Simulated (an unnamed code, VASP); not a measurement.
**One calculation of W, two programs**

```
W
1.0
     4.61349    0.00000    0.00000
    -2.30675    3.99540    0.00000
     0.00000    0.00000    2.56557
W
3
Direct
  0.00000 0.00000 0.00000
  0.33333 0.66667 0.50000
  0.66667 0.33333 0.50000
```

Alike in both runs: functional LDA; k mesh 8 × 8 × 11; occupations fermi-dirac, width 0.1 eV; no spin polarisation.

The unnamed code relaxed the structure, and its values are those at the end. VASP's run is a single point on that final structure, the one shown.

|  | VASP | unnamed code |
| --- | --- | --- |
| version | VASP 6.6.1 | unnamed code |
| potentials or method | VASP PAW LDA potentials, release 64 (W_sv), cutoff 520 eV | plane waves (420 eV) with PAW, scalar-relativistic |
| valence electrons in the cell | 42 | 42 |

The unnamed code gave:

```
pressure (GPa) : 0.0
```

**Question.** Which values does VASP return?

**Answer.** Pressure (GPa): 1.9.

LDA's correlation is that of Perdew and Zunger in VASP and of Perdew and Wang (1992) in the unnamed code.

Neither program's run includes spin-orbit coupling.
